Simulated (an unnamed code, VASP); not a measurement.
One calculation of Si2Mo, two programs

Contents of INCAR:

```
SYSTEM = Si2Mo
PREC = Accurate
ENCUT = 600
EDIFF = 1E-6
ISMEAR = -1
SIGMA = 0.05
LREAL = .FALSE.
LASPH = .TRUE.
NELM = 100
ALGO = Normal
ISIF = 3
LWAVE = .FALSE.
LCHARG = .FALSE.
IBRION = 2
NSW = 60
EDIFFG = -0.01
```

Contents of KPOINTS:

```
Automatic mesh
0
G
  12 12 12
  0 0 0
```

Contents of POSCAR:

```
Si2Mo
1.0
   -1.6000000000      1.6000000000      3.9305000000
    1.6000000000     -1.6000000000      3.9305000000
    1.6000000000      1.6000000000     -3.9305000000
Mo Si
1 2
Direct
    0.0000000000      0.0000000000      0.0000000000
    0.6670000000      0.6670000000      0.0000000000
    0.3330000000      0.3330000000      0.0000000000
```

The input input.yaml:

```yaml
crystal:
  lattice:
    - [-1.6, 1.6, 3.9305]
    - [1.6, -1.6, 3.9305]
    - [1.6, 1.6, -3.9305]
  atoms:
    - { symbol: Mo, position: [0.0, 0.0, 0.0] }
    - { symbol: Si, position: [0.667, 0.667, 0.0] }
    - { symbol: Si, position: [0.333, 0.333, 0.0] }
hamiltonian:
  xc: lda
  pseudopotentials: { kind: paw }
kpoints:
  mp_grid: { grid: [12, 12, 12] }
scf:
  occupations: { method: fermi_dirac, width: 0.05 }
output:
  forces: true
  stress: true
  eigenvalues: true
relax:
  f_tol: 0.01
  max_steps: 40
  cell: { stress_tol: 0.05 }
```

Alike in both runs: task relaxation of cell and atoms; functional LDA; k mesh 12 × 12 × 12; occupations fermi-dirac, width 0.05 eV; no spin polarisation.

|  | VASP | unnamed code |
| --- | --- | --- |
| version | VASP 6.6.1 | unnamed code |
| potentials or method | VASP PAW LDA potentials, release 64 (Mo_sv, Si) | unnamed-code PAW |
| plane-wave cutoff (eV) | 600 | 420 |
| valence electrons in the cell | 22 | 22 |

The unnamed code gave:

* gap on the k mesh at the Fermi level, each at its own relaxed structure (eV): none
* relaxed volume (Å³/atom): 13.06
* relaxed length of the cell vector where the two differ most in proportion (Å): 4.490

Question: What did VASP give for the same quantities?

Answer: gap on the k mesh at the Fermi level, each at its own relaxed structure (eV): none; relaxed volume (Å³/atom): 13.09; relaxed length of the cell vector where the two differ most in proportion (Å): 4.494.

LDA's correlation is that of Perdew and Zunger in VASP and of Perdew and Wang (1992) in the unnamed code. A gap of «none» marks a metal or a gap that the smearing closes.

Noted on the unnamed code's run: the plane-wave basis is chosen anew once the cell has moved, so the energies of steps on either side of that aren't comparable.

Time and hardware:

- unnamed code: 13 s of wall time on 2 threads of an Arm Neoverse V1, started by `dft run input.yaml --threads 2 --pin off --max-ram 5632MiB --backend cpu --events-out ev --progress --plain --runs-dir out`.

Each run was timed once on a host shared with other jobs, which can slow it. The unnamed code's time covers its whole relaxation, of 5 steps. The unnamed code was a development build. These times show the scale of the cost.
